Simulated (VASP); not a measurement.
Crystal: LiCl.

```
Li Cl
1.0
     0.03855   -0.03985    4.04158
     6.65290    0.08027    0.06493
     0.08027    6.60456   -0.06713
Li Cl
4 4
Direct
  0.98945 0.66628 0.68436
  0.51569 0.82622 0.16974
  0.99248 0.32218 0.32729
  0.49336 0.16675 0.83706
  0.49997 0.80505 0.81149
  0.99946 0.69452 0.30453
  0.50395 0.20184 0.18163
  0.00565 0.31717 0.68390
```

```yaml
Program: VASP 6.6.1
Task: relaxation of cell and atoms
Functional: PBE
Potentials_or_basis: VASP PAW PBE potentials, release 64 (Li_sv, Cl)
Cutoff: 600 eV
k_mesh: 4 × 2 × 2
Occupations: gaussian, width 0.1 eV
Spin: no spin polarisation
```

At the start: pressure -0.2 GPa; volume 22.19 Å³/atom.

Q: Where does the relaxation end?

A: Over 10 steps the energy falls by 10.6 meV/atom and the volume is 21.78 Å³/atom (-1.8 %); space group P1 (No. 1, to 0.1 Å) before, P4_2/mnm (No. 136, to 0.1 Å).

Step by step:
```
step  energy change (eV)  largest force (eV/Å)  pressure (GPa)  volume (Å³)
   1              0.0000                0.3878           -0.23       177.52
   2             -0.0312                0.3036           -0.21       176.69
   3             -0.0742                0.1370            0.01       174.14
   4             -0.0743                0.1433            0.02       174.04
   5             -0.0797                0.0985            0.02       174.02
   6             -0.0832                0.0534            0.03       173.98
   7             -0.0844                0.0282            0.00       174.18
   8             -0.0848                0.0281           -0.02       174.35
   9             -0.0848                0.0286           -0.02       174.39
  10             -0.0852                0.0183            0.00       174.25
```

Final structure:
```cif
data_structure
_symmetry_space_group_name_H-M 'P 1'
_symmetry_Int_Tables_number 1
_cell_length_a 3.9608
_cell_length_b 6.6175
_cell_length_c 6.6478
_cell_angle_alpha 89.998
_cell_angle_beta 90.002
_cell_angle_gamma 89.957
_cell_volume 174.25
loop_
_atom_site_label
_atom_site_type_symbol
_atom_site_fract_x
_atom_site_fract_y
_atom_site_fract_z
_atom_site_occupancy
Li1 Li 0.99707 0.66975 0.67291 1
Li2 Li 0.50538 0.82991 0.17220 1
Li3 Li 0.99982 0.32996 0.32750 1
Li4 Li 0.49825 0.17070 0.82725 1
Cl1 Cl 0.49725 0.80718 0.81115 1
Cl2 Cl 0.00400 0.69300 0.31222 1
Cl3 Cl 0.50015 0.19298 0.18833 1
Cl4 Cl 0.99807 0.30653 0.68844 1
```

Caveat: the k points lie up to 0.47 Å⁻¹ apart in the final cell; the cutoff is under 1.25 times the usual one of these potentials, so pressure, stress and relaxed cells hold a basis-set (Pulay) error.

Timing: the PBE cell relaxation behind this (8 atoms in its input) took 2.8 min on one MPI rank of Intel Xeon 6975P-C (Granite Rapids). Command: `mpirun -np 1 vasp_std > vasp.out`. The host was shared, so the time is rough.
